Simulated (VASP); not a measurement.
Crystal: Na.

```
Na
1.0
    -2.11750    2.11750    2.11750
     2.11750   -2.11750    2.11750
     2.11750    2.11750   -2.11750
Na
1
Direct
  0.00000 0.00000 0.00000
```

```yaml
Program: VASP 6.6.1
Task: relaxation of cell and atoms
Functional: PBE
Dispersion: D3(BJ)
Potentials_or_basis: VASP PAW PBE potentials, release 64 (Na_pv)
Cutoff: 500 eV
k_mesh: 14 × 14 × 14
Occupations: gaussian, width 0.1 eV
Spin: no spin polarisation
```

At the start: pressure -0.8 GPa; volume 37.98 Å³/atom.

Where does the relaxation end?

Over 4 steps the energy falls by 11.1 meV/atom and the volume is 33.93 Å³/atom (-10.7 %); space group Im-3m (No. 229, to 0.1 Å) before and after.

The path:
```csv
step,energy change (eV),largest force (eV/Å),pressure (GPa),volume (Å³)
1,0.0000,0.0000,-0.83,37.98
2,-0.0049,0.0000,-0.65,36.90
3,-0.0111,0.0000,0.03,33.81
4,-0.0111,0.0000,0.00,33.93
```

Final structure:
```
CELL_PARAMETERS angstrom
-2.03939 2.03939 2.03939
2.03939 -2.03939 2.03939
2.03939 2.03939 -2.03939
ATOMIC_POSITIONS crystal
Na 0.00000 0.00000 0.00000
```

The PBE+D3(BJ) cell relaxation behind this took 78 s of wall time on one MPI rank of Intel Xeon 8259CL. Command: `mpirun -np 1 vasp_std > vasp.out`. The host was shared with other jobs.
